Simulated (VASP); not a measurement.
A run of VASP 6.6.1 is set up as follows.

File INCAR:

```
SYSTEM = WSO
ALGO = Normal ; DIPOL = 0.5 0.5 0.298
EDIFF = 1E-6 ; ENCUT = 520
GGA = PE ; IDIPOL = 3
ISIF = 2 ; ISMEAR = 0
LASPH = .TRUE. ; LCHARG = .FALSE.
LDIPOL = .TRUE. ; LREAL = .FALSE.
LWAVE = .FALSE. ; NBANDS = 20
NELM = 100 ; PREC = Accurate
SIGMA = 0.01
```

KPOINTS

```
k-points
0
G
  9 9 1
  0 0 0
```

File POSCAR:

```
WSO
1.0
    2.9920703912      0.0000000000      0.0000000000
   -1.4960351956      2.5912089687      0.0000000000
    0.0000000000      0.0000000000     30.2124244000
W O S
1 1 1
Direct
    0.3333333333      0.6666666667      0.3030705986
    0.6666666667      0.3333333333      0.3412662347
    0.6666666667      0.3333333333      0.2493352415
```

Potentials or basis: VASP PAW PBE potentials, release 64 (W_sv, O, S).

The run is started by

```bash
$ cat potpaw_PBE.64/W_sv/POTCAR potpaw_PBE.64/O/POTCAR potpaw_PBE.64/S/POTCAR > POTCAR
$ mpirun -np 1 vasp_std > vasp.out
```

(1) Estimate the largest force.

(2) Predict the band gap on the k mesh.

Answers

(1) 0.523 eV/Å.

(2) 1.54 eV (least direct gap 2.37 eV).

Caveat: spin-orbit coupling is left out, which moves the levels of the heavy elements.

The PBE single point behind this (3 atoms in its input) took 3 min of wall time on one MPI rank of Intel Xeon 8259CL. The host was shared, so the time is rough.
